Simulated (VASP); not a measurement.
# Si5HS (f.alt) in VASP: single point with PBEsol

Aim: the single point of Si5HS (f.alt) with PBEsol.

All numbers are computed with VASP 6.6.1; they aren't measurements. Logs are shortened: lines on timing, memory, paths and dates and some standing lists are left out, and cuts for length are marked.

**1. The cell of the first run**

The cell holds a slab with vacuum, 14 atoms: a = 3.842 Å, b = 3.842 Å, c = 32.033 Å, α = 90.00°, β = 90.00°, γ = 120.00°.

**2. Single point, PBEsol**

The input, INCAR:

```
ALGO = Normal
DIPOL = 0.5 0.5 0.500
EDIFF = 1E-6
ENCUT = 400
GGA = PS
GGA_COMPAT = False
IDIPOL = 3
ISIF = 2
ISMEAR = 0
LASPH = True
LCHARG = False
LDIPOL = True
LREAL = False
LWAVE = False
NBANDS = 40
NELM = 120
NELMDL = -8
PREC = Accurate
SIGMA = 0.03
```

The input, KPOINTS:

```
k-points
0
Gamma
  9 9 1
```

The input, POSCAR:

```
Si5HS
1.0
    3.8421904868      0.0000000000      0.0000000000
   -1.9210951935      3.3274346086      0.0000000000
    0.0000000000      0.0000000000     32.0327872169
Si S H
10 2 2
Direct
    0.0115907608      0.0060476199      0.2921718730
    0.6777580173      0.3390779640      0.3164229056
    0.6663350629      0.3331205305      0.3898888318
    0.3329653161      0.6664317760      0.4143556354
    0.3333191091      0.6666536391      0.4877720195
   -0.0000355183     -0.0000109619      0.5122266107
    0.0003187284      0.0002111659      0.5856430034
    0.6669480766      0.3335219743      0.6101095655
    0.6555468846      0.3275743729      0.6835754594
    0.3217123309      0.6606038256      0.7078268420
    0.2749839391      0.6375516225      0.7750263743
    0.0584603849      0.0291691781      0.2249735481
    0.6814636620      0.8401716020      0.7815831128
   -0.3480337544     -0.1734573090      0.2184273366
```

Potentials or basis: VASP PAW PBE potentials, release 64 (Si, S, H).

On the command line:

```sh
$ cat potpaw_PBE.64/Si/POTCAR potpaw_PBE.64/S/POTCAR potpaw_PBE.64/H/POTCAR > POTCAR
$ mpirun -np 1 vasp_std > vasp.out
```

OUTCAR:

```text
EDIFF = 1E-6
   ENCUT = 400
   GGA = PS
   ISIF = 2
   ISMEAR = 0
   LASPH = True
   LREAL = False
   NELM = 120
   NELMDL = -8
   PREC = Accurate

 ion  position               nearest neighbor table
   1  0.012  0.006  0.292-  12 2.16   2 2.35   2 2.35   2 2.35
   2  0.678  0.339  0.316-   1 2.35   1 2.35   1 2.35   3 2.35
   3  0.666  0.333  0.390-   4 2.35   4 2.35   4 2.35   2 2.35
   4  0.333  0.666  0.414-   5 2.35   3 2.35   3 2.35   3 2.35
   5  0.333  0.667  0.488-   4 2.35   6 2.35   6 2.35   6 2.35
   6  1.000  1.000  0.512-   7 2.35   5 2.35   5 2.35   5 2.35
   7  0.000  0.000  0.586-   6 2.35   8 2.35   8 2.35   8 2.35
   8  0.667  0.334  0.610-   7 2.35   7 2.35   7 2.35   9 2.35
   9  0.656  0.328  0.684-  10 2.35  10 2.35  10 2.35   8 2.35
  10  0.322  0.661  0.708-  11 2.16   9 2.35   9 2.35   9 2.35
  11  0.275  0.638  0.775-  13 1.37  10 2.16
  12  0.058  0.029  0.225-  14 1.37   1 2.16
  13  0.681  0.840  0.782-  11 1.37
  14  0.652  0.827  0.218-  12 1.37

  LATTYP: Found a hexagonal cell.
 ALAT       =     3.8421904868
 C/A-ratio  =     8.3371158528

  Lattice vectors:

 A1 = (   3.8421904868,   0.0000000000,   0.0000000000)
 A2 = (  -1.9210951935,   3.3274346086,   0.0000000000)
 A3 = (   0.0000000000,   0.0000000000,  32.0327872169)

Analysis of symmetry for initial positions (statically):
=====================================================================
 Subroutine PRICEL returns:
 Original cell was already a primitive cell.

 Routine SETGRP: Setting up the symmetry group for a
 hexagonal supercell.

 Subroutine GETGRP returns: Found  1 space group operations
 (whereof  1 operations were pure point group operations)
 out of a pool of 24 trial point group operations.

The static configuration has the point symmetry C_1 .

Analysis of symmetry for dynamics (positions and initial velocities):
=====================================================================
 Subroutine PRICEL returns:
 Original cell was already a primitive cell.

 Routine SETGRP: Setting up the symmetry group for a
 hexagonal supercell.

 Subroutine GETGRP returns: Found  1 space group operations
 (whereof  1 operations were pure point group operations)
 out of a pool of 24 trial point group operations.

The dynamic configuration has the point symmetry C_1 .

 Subroutine INISYM returns: Found  1 space group operations
 (whereof  1 operations are pure point group operations),
 and found     1 'primitive' translations

----------------------------------------------------------------------------------------
[... 142 lines left out ...]
   GGA     = PS    functional components
   LHFCALC =     F    Hartree Fock is set to
   AEXX    =    0.0000 exact exchange contribution
   IVDW    =     0    specifies the selected vdW correction
   LEPSILON=     F    determine dielectric tensor
   LRPA    =     F    only Hartree local field effects (RPA)
 non-spin polarized calculation
 Gauss-broadening in eV      SIGMA  =   0.03
  energy-cutoff  :      400.00
  volume of cell :      409.53
 maximum number of plane-waves:      7497
 NGX is ok and might be reduce to    28
   NGX = 13   NGY = 13   NGZ =105

 dipolmoment           0.000000      0.000000     -0.000000 electrons x Angstroem

 number of electron      53.9999999 magnetization

 dipolmoment           0.000000      0.000000      0.000010 electrons x Angstroem

 Free energy of the ion-electron system (eV)
  ---------------------------------------------------
  ext. energy  EPLUGINS =         0.00000000
  ---------------------------------------------------
  free energy    TOTEN  =       -73.92262799 eV

  energy without entropy =      -73.92262799  energy(sigma->0) =      -73.92262799

 E-fermi :   1.5772     XC(G=0):  -6.2119

 val. band max:        1.4430076552   @ k =   0.0000   0.0000   0.0000
 cond. band min:       1.9667798982   @ k =   0.0000   0.4444   0.0000
 fundamental gap:      0.5237722430
 Fermi energy:         1.5772193390

 k-point     1 :       0.0000    0.0000    0.0000
  band No.  band energies     occupation
      1     -12.6996      2.00000
      2     -12.6991      2.00000
      3     -10.5478      2.00000
      4     -10.1740      2.00000
      5      -9.6138      2.00000
      6      -8.9873      2.00000
[... 997 lines left out ...]
     38       5.2448      0.00000
     39       5.5690      0.00000

 [... further k-points ...]

 [bands above 39 left out]

------------------------ aborting loop because EDIFF is reached ----------------------------------------

 vacuum level on the upper side and lower side of the slab       (xc-potential included)        -0.137        -0.137

  FORCE on cell =-STRESS in cart. coord.  units (eV):
  Direction    XX          YY          ZZ          XY          YZ          ZX
  --------------------------------------------------------------------------------------
  -------------------------------------------------------------------------------------
  Total        0.0630591      0.6702498     -0.0502670     -0.5279286      0.0001030     -0.0042495
  in kB        0.2467034      2.6221897     -0.1966576     -2.0653926      0.0004029     -0.0166250
  external PRESSURE =       0.8907452 kB  Pullay stress =       0.0000000 kB

 VOLUME and BASIS-vectors are now :
 -----------------------------------------------------------------------------
  energy-cutoff  :      400.00
  volume of cell :      409.53
      direct lattice vectors                 reciprocal lattice vectors
     3.842190487  0.000000000  0.000000000     0.260268199  0.150265909  0.000000000
    -1.921095194  3.327434609  0.000000000     0.000000000  0.300531826  0.000000000
     0.000000000  0.000000000 32.032787217     0.000000000  0.000000000  0.031218014

 POSITION                                       TOTAL-FORCE (eV/Angst)
 -----------------------------------------------------------------------------------
      0.03292      0.02012      9.35908         0.004366     -0.001091     -0.015265
      1.95267      1.12826     10.13591        -0.004361      0.000020     -0.000517
      1.92023      1.10844     12.48923         0.001388      0.000912     -0.002881
     -0.00096      2.21751     13.27297        -0.000781     -0.000180      0.002279
     -0.00003      2.21825     15.62470         0.000543      0.000932      0.000344
      1.92098      3.32740     16.40805        -0.000517     -0.000916     -0.000335
      0.00082      0.00070     18.75978         0.000697      0.000134     -0.002339
      1.92181      1.10977     19.54351        -0.001134     -0.000770      0.002916
      1.88943      1.08998     21.89683         0.004036     -0.000200      0.000726
     -0.03300      2.19812     22.67367        -0.003257      0.001730      0.015637
     -0.16826      2.12141     24.82625         0.028629      0.014389      0.001187
      0.16858      0.09706      7.20653        -0.029684     -0.014982     -0.000425
      1.00426      2.79562     25.03629        -0.028556     -0.015123     -0.008160
      0.91711      2.75027      6.99684         0.028630      0.015144      0.006833
 -----------------------------------------------------------------------------------
    total drift:                                0.000090      0.000037      0.000010

  FREE ENERGIE OF THE ION-ELECTRON SYSTEM (eV)
  ---------------------------------------------------
  free  energy   TOTEN  =       -73.9226279931 eV

  energy  without entropy=      -73.9226279931  energy(sigma->0) =      -73.92262799

 vacuum level on the upper side and lower side of the slab         6.167         6.166
```

stdout:

```text
POSCAR found type information on POSCAR SiS H
 POSCAR found :  3 types and      14 ions
 scaLAPACK will be used
 -----------------------------------------------------------------------------
|                                                                             |
|                                                                             |
|     You enforced a specific xc type in the INCAR file but a different       |
|     I HOPE YOU KNOW WHAT YOU ARE DOING!                                     |
|                                                                             |
 -----------------------------------------------------------------------------

 LDA part: xc-table for (Slater+PW92), standard interpolation
 POSCAR, INCAR and KPOINTS ok, starting setup
 FFT: planning ... GRIDC
 FFT: planning ... GRID_SOFT
 FFT: planning ... GRID
 WAVECAR not read
 entering main loop
```

Run time: 14 min. Hardware: 1 thread of Intel Xeon Platinum 8488C (Sapphire Rapids), shared host; peak memory 0.65 GiB.

Results:

| Item | Value |
| --- | --- |
| Free energy | -73.9226 eV |
| Largest force | 0.033 eV/Å |
| Band gap on the k mesh | 0.52 eV, indirect (least direct gap 1.31 eV) |

Forces on the atoms (eV/Å):
```
Si   0.004 -0.001 -0.015
Si  -0.004  0.000 -0.001
Si   0.001  0.001 -0.003
Si  -0.001  0.000  0.002
Si   0.001  0.001  0.000
Si  -0.001 -0.001  0.000
Si   0.001  0.000 -0.002
Si  -0.001 -0.001  0.003
Si   0.004  0.000  0.001
Si  -0.003  0.002  0.016
S    0.029  0.014  0.001
S   -0.030 -0.015  0.000
H   -0.029 -0.015 -0.008
H    0.029  0.015  0.007
```

Levels at points of the mesh, in eV from the valence-band top:
```csv
k point,band 25,band 26,band 27,band 28,band 29,band 30
"(0.00, 0.00, 0.00)",-0.23,-0.10,0.00,1.31,1.41,1.58
```

Caveat: the PAW data sets were made with another functional, which shifts forces and pressure a little.
